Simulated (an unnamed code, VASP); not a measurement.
Zr3ZnN2: VASP beside the unnamed code

```xyz
6
Lattice="2.9323 -5.8206 0.0000 2.9323 5.8206 0.0000 0.0000 0.0000 3.1219" Properties=species:S:1:pos:R:3 pbc="T T T"
Zr    2.9323   -3.2035    0.0000
Zr    2.9323    3.2035    0.0000
Zr    2.9323    0.0000    1.5609
Zn    0.0000    0.0000    0.0000
N     1.4661   -2.9103    1.5609
N     1.4661    2.9103    1.5609
```

Change from the starting cell: species swapped into the LaAl2Cu3 type (Cmmm, No. 65).

Alike in both runs: functional PBE; k mesh 4 × 4 × 4; occupations gaussian, width 0.1 eV; no spin polarisation.

The unnamed code relaxed the structure, and its values are those at the end. VASP's run is a single point on that final structure, the one shown.

|  | VASP | unnamed code |
| --- | --- | --- |
| version | VASP 6.6.1 | unnamed code |
| potentials or method | VASP PAW PBE potentials, release 64 (Zr_sv, Zn, N) | scalar-relativistic, plane waves, PAW |
| plane-wave cutoff (eV) | 600 | 420 |
| valence electrons in the cell | 58 | 58 |

The unnamed code gave:

* gap on the k mesh at the Fermi level (eV): none
* pressure (GPa): 0.1
* rms of the force components (eV/Å): 0.003

Q: Which values does VASP return?

A: gap on the k mesh at the Fermi level (eV): none; pressure (GPa): 0.2; rms of the force components (eV/Å): 0.004.

A gap of «none» marks a metal or a gap that the smearing closes.

The k mesh is coarse, so the values compare programs but aren't converged.

Time and hardware:

|  | VASP | unnamed code |
| --- | --- | --- |
| wall time | not given | 98 s |
| run on | 1 core | 1 thread |
| processor | virtual AMD Turin | Arm Neoverse V1 |
| launch command | `mpirun -np 1 vasp_std > vasp.out` | `dft run input.yaml --threads 1 --pin off --max-ram 2560MiB --backend cpu --events-out ev --progress --plain --runs-dir out` |

Each time is that of a single run on a shared host, so it is rough. The unnamed code's time covers its whole relaxation, of 16 steps. The unnamed code was a development build.
